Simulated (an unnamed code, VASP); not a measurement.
**AlIn3As4 in VASP and in the unnamed code**

Contents of INCAR:

```
SYSTEM = AlIn3As4
PREC = Accurate
ENCUT = 520
EDIFF = 1E-6
ISMEAR = 0
SIGMA = 0.1
LREAL = .False.
LASPH = .True.
NELM = 60
ALGO = Normal
ISIF = 2
LWAVE = .False.
LCHARG = .False.
GGA = PE
NBANDS = 41
```

Contents of KPOINTS:

```
regular mesh
0
Gamma
  4 4 4
  0 0 0
```

The input POSCAR:

```
AlIn3As4
1.0
    6.0641743000      0.0000000000      0.0000000000
    0.0000000000      6.0641743000      0.0000000000
    0.0000000000      0.0000000000      6.0641743000
Al In As
1 3 4
Direct
    0.5000000000      0.5000000000      0.5000000000
    0.0000000000      0.0000000000      0.5000000000
    0.0000000000      0.5000000000      0.0000000000
    0.5000000000      0.0000000000      0.0000000000
    0.2610400000      0.2610400000      0.2610400000
    0.2610400000      0.7389600000      0.7389600000
    0.7389600000      0.2610400000      0.7389600000
    0.7389600000      0.7389600000      0.2610400000
```

Input for the unnamed code:

```yaml
crystal:
  lattice:
    - [6.0641743, 0.0, 0.0]
    - [0.0, 6.0641743, 0.0]
    - [0.0, 0.0, 6.0641743]
  atoms:
    - { symbol: Al, position: [0.5, 0.5, 0.5] }
    - { symbol: In, position: [0.0, 0.0, 0.5] }
    - { symbol: In, position: [0.0, 0.5, 0.0] }
    - { symbol: In, position: [0.5, 0.0, 0.0] }
    - { symbol: As, position: [0.26104, 0.26104, 0.26104] }
    - { symbol: As, position: [0.26104, 0.73896, 0.73896] }
    - { symbol: As, position: [0.73896, 0.26104, 0.73896] }
    - { symbol: As, position: [0.73896, 0.73896, 0.26104] }
basis:
  ecutwfc: 420
kpoints:
  mp_grid: { grid: [4, 4, 4] }
hamiltonian:
  xc: pbe
scf:
  occupations: { method: gaussian, width: 0.1 }
  lower_state_search: "off"
output:
  forces: true
  stress: true
  eigenvalues: true
```

Alike in both runs: task single point; functional PBE; k mesh 4 × 4 × 4; occupations gaussian, width 0.1 eV; no spin polarisation.

```csv
,VASP,unnamed code
version,VASP 6.6.1,unnamed code
potentials or method,"VASP PAW PBE potentials, release 64 (Al, In_d, As)","scalar-relativistic, plane waves, PAW"
plane-wave cutoff (eV),520,420
valence electrons in the cell,62,102
```

|  | VASP | unnamed code | unnamed code less VASP |
| --- | --- | --- | --- |
| pressure (GPa) | 0.1 | 0.1 | -0.06 |

VASP's potentials hold 62 valence electrons a cell and the unnamed code's 102, so a difference there can come from the potentials and not from the codes.

How long it took:

- unnamed code: 3.6 s of wall time on 4 threads of an Arm Neoverse V1, started by `dft run input.yaml --threads 4 --pin off --max-ram 8192MiB --backend cpu --events-out ev --progress --plain --runs-dir out`.

Each run was timed once on a host shared with other jobs, which can slow it. A time includes anything else that the run computed. The unnamed code was a development build.
